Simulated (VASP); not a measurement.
A run of VASP 6.6.1 is set up as follows.

The input INCAR:

```
SYSTEM = MgBe
PREC = Accurate
ENCUT = 520
EDIFF = 1E-6
ISMEAR = 0
SIGMA = 0.1
LREAL = .False.
LASPH = .True.
NELM = 60
ALGO = Fast
ISIF = 2
LWAVE = .False.
LCHARG = .True.
GGA = PE
LELF = .True.
LVHAR = .True.
NBANDS = 9
```

The input KPOINTS:

```
regular mesh
0
Gamma
  18 18 18
  0 0 0
```

Contents of POSCAR:

```
MgBe
1.0
    3.0854793228      0.0000000000      0.0000000000
    0.0000000000      3.0854793228      0.0000000000
    0.0000000000      0.0000000000      3.0854793228
Mg Be
1 1
Direct
    0.5000000000      0.5000000000      0.5000000000
    0.0000000000      0.0000000000      0.0000000000
```

Potentials or basis: VASP PAW PBE potentials, release 64 (Mg, Be).

Launch:

```console
$ cat potpaw_PBE.64/Mg/POTCAR potpaw_PBE.64/Be/POTCAR > POTCAR
$ mpirun -np 1 vasp_std > vasp.out
```

(1) Predict the band gap on the k mesh.

(2) Estimate the pressure.

Results:

(1) zero (bands 2 and 3 overlap by 5.23 eV).

(2) -0.1 GPa.

The PBE single point behind this (2 atoms in its input) took 29 s of wall time on one MPI rank of Intel Xeon 8481C. The host was shared with other jobs, which can slow a run.
